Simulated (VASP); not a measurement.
# RaSi (Pm-3m) in VASP: notebook, part 2 of 2

VASP 6.6.1.

### 3 Single point, PBEsol (32.95 Å³/atom)

This run uses another cell than the first one, of 32.95 Å³/atom.

Input file INCAR:

```
PREC = Accurate
ENCUT = 500
EDIFF = 1E-6
ISMEAR = 0
SIGMA = 0.05
LREAL = F
LASPH = T
NELM = 120
ALGO = Normal
ISIF = 2
LWAVE = F
LCHARG = F
GGA = PS
NBANDS = 14
GGA_COMPAT = F
```

Input file KPOINTS:

```
regular mesh
0
Gamma
  8 8 8
```

Input file POSCAR:

```
RaSi
1.0
    4.0392652678      0.0000000000      0.0000000000
    0.0000000000      4.0392652678      0.0000000000
    0.0000000000      0.0000000000      4.0392652678
Ra Si
1 1
Direct
    0.0000000000      0.0000000000      0.0000000000
    0.5000000000      0.5000000000      0.5000000000
```

Potentials or basis: VASP PAW PBE potentials, release 64 (Ra_sv, Si).

Launch:

```console
$ cat potpaw_PBE.64/Ra_sv/POTCAR potpaw_PBE.64/Si/POTCAR > POTCAR
$ mpirun -np 1 vasp_std > vasp.out
```

OUTCAR:

```text
PREC = Accurate
   ENCUT = 500
   EDIFF = 1E-6
   ISMEAR = 0
   LREAL = F
   LASPH = T
   NELM = 120
   ISIF = 2
   GGA = PS

 ion  position               nearest neighbor table
   1  0.000  0.000  0.000-
   2  0.500  0.500  0.500-

  LATTYP: Found a simple cubic cell.
 ALAT       =     4.0392652678

  Lattice vectors:

 A1 = (   4.0392652678,   0.0000000000,   0.0000000000)
 A2 = (   0.0000000000,   4.0392652678,   0.0000000000)
 A3 = (   0.0000000000,   0.0000000000,   4.0392652678)

Analysis of symmetry for initial positions (statically):
=====================================================================
 Subroutine PRICEL returns:
 Original cell was already a primitive cell.

 Routine SETGRP: Setting up the symmetry group for a
 simple cubic supercell.

 Subroutine GETGRP returns: Found 48 space group operations
 (whereof 48 operations were pure point group operations)
 out of a pool of 48 trial point group operations.

The static configuration has the point symmetry O_h .

Analysis of symmetry for dynamics (positions and initial velocities):
=====================================================================
 Subroutine PRICEL returns:
 Original cell was already a primitive cell.

 Routine SETGRP: Setting up the symmetry group for a
 simple cubic supercell.

 Subroutine GETGRP returns: Found 48 space group operations
 (whereof 48 operations were pure point group operations)
 out of a pool of 48 trial point group operations.

The dynamic configuration has the point symmetry O_h .

 Subroutine INISYM returns: Found 48 space group operations
 (whereof 48 operations are pure point group operations),
 and found     1 'primitive' translations

----------------------------------------------------------------------------------------

                                     Primitive cell

  volume of cell :      65.9033

  direct lattice vectors                    reciprocal lattice vectors
     4.039265268  0.000000000  0.000000000     0.247569777  0.000000000  0.000000000
     0.000000000  4.039265268  0.000000000     0.000000000  0.247569777  0.000000000
     0.000000000  0.000000000  4.039265268     0.000000000  0.000000000  0.247569777

  length of vectors
     4.039265268  4.039265268  4.039265268     0.247569777  0.247569777  0.247569777

  position of ions in fractional coordinates (direct lattice)
     0.000000000  0.000000000  0.000000000
     0.500000000  0.500000000  0.500000000

  ion indices of the primitive-cell ions
   primitive index   ion index
                 1           1
                 2           2

----------------------------------------------------------------------------------------

 KPOINTS: regular mesh

Automatic generation of k-mesh.
 Grid dimensions read from file:
 generate k-points for:    8    8    8

 Generating k-lattice:

  Cartesian coordinates                     Fractional coordinates (reciprocal lattice)
     0.030946222  0.000000000  0.000000000     0.125000000  0.000000000  0.000000000
     0.000000000  0.030946222  0.000000000     0.000000000  0.125000000  0.000000000
     0.000000000  0.000000000  0.030946222     0.000000000  0.000000000  0.125000000

  Length of vectors
     0.030946222  0.030946222  0.030946222

  Shift w.r.t. Gamma in fractional coordinates (k-lattice)
     0.000000000  0.000000000  0.000000000

 Subroutine IBZKPT returns following result:
 ===========================================

 Found     35 irreducible k-points:

 Following reciprocal coordinates:
            Coordinates               Weight
  0.000000  0.000000  0.000000      1.000000
  0.125000  0.000000  0.000000      6.000000
  0.250000  0.000000  0.000000      6.000000
  0.375000  0.000000  0.000000      6.000000
  0.500000  0.000000  0.000000      3.000000
  0.125000  0.125000  0.000000     12.000000
[... 16 lines left out ...]
  0.375000  0.375000  0.125000     24.000000
  0.500000  0.375000  0.125000     24.000000
 [... further k-points ...]
   k-points           NKPTS =     35   k-points in BZ     NKDIM =     35   number of bands    NBANDS=     14
   number of dos      NEDOS =    301   number of ions     NIONS =      2
   total plane-waves  NPLWV =  27000
   dimension x,y,z NGX =    30 NGY =   30 NGZ =   30
   dimension x,y,z NGXF=    60 NGYF=   60 NGZF=   60
   ions per type =               1   1
   NGX,Y,Z   is equivalent  to a cutoff of  12.35, 12.35, 12.35 a.u.
   NGXF,Y,Z  is equivalent  to a cutoff of  24.69, 24.69, 24.69 a.u.
 SYSTEM =  unknown system
   PREC   = accura    normal or accurate (medium, high low for compatibility)
   ISTART =      0    job   : 0-new  1-cont  2-samecut
   ICHARG =      2    charge: 1-file 2-atom 10-const
   ISPIN  =      1    spin polarized calculation?
   LNONCOLLINEAR =      F non collinear calculations
   LSORBIT =      F    spin-orbit coupling
   LASPH  =      T    aspherical Exc in radial PAW
   ENCUT  =  500.0 eV  36.75 Ry    6.06 a.u.   7.36  7.36  7.36*2*pi/ulx,y,z
   NELM   =    120;   NELMIN=  2; NELMDL= -5     # of ELM steps
   EDIFF  = 0.1E-05   stopping-criterion for ELM
   LREAL  =      F    real-space projection
   EDIFFG = 0.1E-04   stopping-criterion for IOM
   NSW    =      0    number of steps for IOM
   IBRION =     -1    ionic relax: 0-MD 1-quasi-New 2-CG
   NFREE  =      0    steps in history (QN), initial steepest desc. (CG)
   ISIF   =      2    stress and relaxation
   ISYM   =      2    0-nonsym 1-usesym 2-fastsym
   POTIM  = 0.5000    time-step for ionic-motion
   TEBEG  =    0.0;   TEEND  =   0.0 temperature during run
   PSTRESS=    0.0 pullay stress
   NELECT =      14.0000    total number of electrons
   NUPDOWN=      -1.0000    fix difference up-down
   EMIN   =  10.00;   EMAX   =-10.00  energy-range for DOS
   EFERMI =   0.00;   METHOD = LEGACY
   ISMEAR =     0;   SIGMA  =   0.05  broadening in eV -4-tet -1-fermi 0-gaus
   EFERMI_NEDOS =   21; number of points for ismear=-14 and -15
   IALGO  =     38    algorithm
   IMIX   =      4    mixing-type and parameters
     AMIX     =   0.40;   BMIX     =  1.00
     AMIX_MAG =   1.60;   BMIX_MAG =  1.00
  volume/ion in A,a.u.               =      32.95       222.37
  Fermi-wavevector in a.u.,A,eV,Ry     =   0.976821  1.845925 12.982406  0.954180
  Thomas-Fermi vector in A             =   2.107470
   LORBIT       =      0    0 simple, 1 ext, 2 COOP (PROOUT), +10 PAW based schemes
   GGA     = PS    functional components
   LHFCALC =     F    Hartree Fock is set to
   AEXX    =    0.0000 exact exchange contribution
   IVDW    =     0    specifies the selected vdW correction
   LEPSILON=     F    determine dielectric tensor
   LRPA    =     F    only Hartree local field effects (RPA)
 non-spin polarized calculation
 Gauss-broadening in eV      SIGMA  =   0.05
  energy-cutoff  :      500.00
  volume of cell :       65.90
 maximum number of plane-waves:      1743
 NGX is ok and might be reduce to    30
   NGX = 15   NGY = 15   NGZ = 15

 number of electron      14.0000003 magnetization

 Free energy of the ion-electron system (eV)
  ---------------------------------------------------
  ext. energy  EPLUGINS =         0.00000000
  ---------------------------------------------------
  free energy    TOTEN  =        -7.14365856 eV

  energy without entropy =       -7.14130741  energy(sigma->0) =       -7.14248299

 E-fermi :   4.6295     XC(G=0):  -9.4468

 val. band max:        4.6278520391   @ k =   0.3750   0.2500   0.2500
 cond. band min:       4.6523140014   @ k =   0.5000   0.1250   0.0000
 fundamental gap:      0.0244619623
 Fermi energy:         4.6295110699

 k-point     1 :       0.0000    0.0000    0.0000
  band No.  band energies     occupation
      1     -25.0187      2.00000
      2      -6.4772      2.00000
      3      -6.4772      2.00000
      4      -6.4772      2.00000
      5      -3.1018      2.00000
      6       5.1598      0.00000
      7       5.1598      0.00000
      8       5.9047      0.00000
      9       5.9047      0.00000
     10       5.9047      0.00000
     11       8.6015      0.00000
     12      10.6407      0.00000
     13      10.6407      0.00000
     14      10.6407      0.00000
[... 375 lines left out ...]
 k-point    24 :       0.5000    0.3750    0.1250
  band No.  band energies     occupation
      1     -24.9200      2.00000
      2      -7.4093      2.00000
      3      -7.2229      2.00000
      4      -6.4043      2.00000
      5      -1.8174      2.00000
      6       3.4327      2.00000
      7       3.6860      2.00000
      8       5.2605      0.00000
      9       6.2949      0.00000
     10       8.4232      0.00000
     11       8.5781      0.00000
     12       9.9389      0.00000
     13      10.8861      0.00000
     14      11.8474      0.00000

 [... further k-points ...]
[... 5 lines left out ...]
  --------------------------------------------------------------------------------------
  -------------------------------------------------------------------------------------
  Total       -0.0086594     -0.0086594     -0.0086594     -0.0000000     -0.0000000     -0.0000000
  in kB       -0.2105185     -0.2105185     -0.2105185     -0.0000000     -0.0000000     -0.0000000
  external PRESSURE =      -0.2105185 kB  Pullay stress =       0.0000000 kB

 VOLUME and BASIS-vectors are now :
 -----------------------------------------------------------------------------
  energy-cutoff  :      500.00
  volume of cell :       65.90
      direct lattice vectors                 reciprocal lattice vectors
     4.039265268  0.000000000  0.000000000     0.247569777  0.000000000  0.000000000
     0.000000000  4.039265268  0.000000000     0.000000000  0.247569777  0.000000000
     0.000000000  0.000000000  4.039265268     0.000000000  0.000000000  0.247569777

 POSITION                                       TOTAL-FORCE (eV/Angst)
 -----------------------------------------------------------------------------------
      0.00000      0.00000      0.00000         0.000000      0.000000      0.000000
      2.01963      2.01963      2.01963         0.000000      0.000000      0.000000
 -----------------------------------------------------------------------------------
    total drift:                                0.000000     -0.000000     -0.000000

  FREE ENERGIE OF THE ION-ELECTRON SYSTEM (eV)
  ---------------------------------------------------
  free  energy   TOTEN  =        -7.1436585579 eV

  energy  without entropy=       -7.1413074139  energy(sigma->0) =       -7.14248299
```

stdout:

```text
POSCAR found type information on POSCAR RaSi
 POSCAR found :  2 types and       2 ions
 scaLAPACK will be used
 -----------------------------------------------------------------------------
|                                                                             |
|                                                                             |
|     You enforced a specific xc type in the INCAR file but a different       |
|     I HOPE YOU KNOW WHAT YOU ARE DOING!                                     |
|                                                                             |
 -----------------------------------------------------------------------------

 LDA part: xc-table for (Slater+PW92), standard interpolation
 POSCAR, INCAR and KPOINTS ok, starting setup
 FFT: planning ... GRIDC
 FFT: planning ... GRID_SOFT
 FFT: planning ... GRID
 WAVECAR not read
 entering main loop
```

Wall time 23 s (1 thread of Intel Xeon Platinum 8259CL at 2.50GHz (Skylake/Cascade Lake), shared host); peak memory 0.2 GiB.

What came out:

```
Free energy            : -7.1437 eV
Pressure               : 0.0 GPa
Band gap on the k mesh : zero (bands 7 and 8 overlap by 3.18 eV)
```

Caveat: the PAW data sets were made with another functional, which shifts forces and pressure a little; spin-orbit coupling is left out, which moves the levels of the heavy elements.

### 4 Single point, PBEsol (32.90 Å³/atom)

This run uses another cell than the first one, of 32.90 Å³/atom.

Input file INCAR:

```
SYSTEM = RaSi
  PREC = Accurate
  ENCUT = 500
  EDIFF = 1E-6
  ISMEAR = 0
  SIGMA = 0.05
  LREAL = .False.
  LASPH = .True.
  NELM = 120
  ALGO = Normal
  ISIF = 2
  LWAVE = .False.
  LCHARG = .False.
  GGA = PS
  NBANDS = 14
  GGA_COMPAT = .False.
```

Input file KPOINTS:

```
Automatic mesh
0
Gamma
  8 8 8
  0 0 0
```

Input file POSCAR:

```
RaSi
1.0
    4.0371419625      0.0000000000      0.0000000000
    0.0000000000      4.0371419625      0.0000000000
    0.0000000000      0.0000000000      4.0371419625
Ra Si
1 1
Direct
    0.0000000000      0.0000000000      0.0000000000
    0.5000000000      0.5000000000      0.5000000000
```

Launch:

```console
$ cat potpaw_PBE.64/Ra_sv/POTCAR potpaw_PBE.64/Si/POTCAR > POTCAR
$ mpirun -np 1 vasp_std > vasp.out
```

It took 22 s on 1 thread of Intel Xeon Platinum 8259CL at 2.50GHz (Skylake/Cascade Lake), shared host; peak memory 0.2 GiB.

Results (log left out):

- Free energy: -7.1436 eV
- Pressure: 0.0 GPa
- Band gap on the k mesh: zero (bands 7 and 8 overlap by 3.19 eV)

Levels at points of the mesh, in eV from the Fermi level:
```tsv
k point	band 5	band 6	band 7	band 8	band 9	band 10
(0.00, 0.00, 0.00)	-7.74	0.53	0.53	1.28	1.28	1.28
(0.50, 0.00, 0.00)	-5.84	-3.03	0.29	0.29	1.75	3.69
(0.50, 0.50, 0.00)	-6.65	-0.51	-0.51	0.81	1.42	3.46
(0.50, 0.50, 0.50)	-5.73	-2.42	-2.42	-2.42	6.05	6.05
```

Caveat: the PAW data sets were made with another functional, which shifts forces and pressure a little; spin-orbit coupling is left out, which moves the levels of the heavy elements.

### 5 Overview

| cell | gap on the mesh (eV) | pressure (GPa) |
| --- | --- | --- |
| a = 4.045 Å, 2 atoms | none | -0.1 |
| a = 4.039 Å, 2 atoms | none | 0.0 |
| a = 4.037 Å, 2 atoms | none | 0.0 |

Alike in all rows: task single point; level PBEsol; potentials or basis VASP PAW PBE potentials, release 64 (Ra_sv, Si); no spin polarisation; k mesh 8 × 8 × 8; cutoff (eV) 500; smearing gaussian 0.05 eV.

Caveats: the PAW data sets were made with another functional, which shifts forces and pressure a little; spin-orbit coupling is left out, which moves the levels of the heavy elements.

Total energies depend on the potentials used, so only differences within one code and one set of settings carry meaning.

The gap in the log of VASP goes by the Fermi energy; the results here count the filled bands.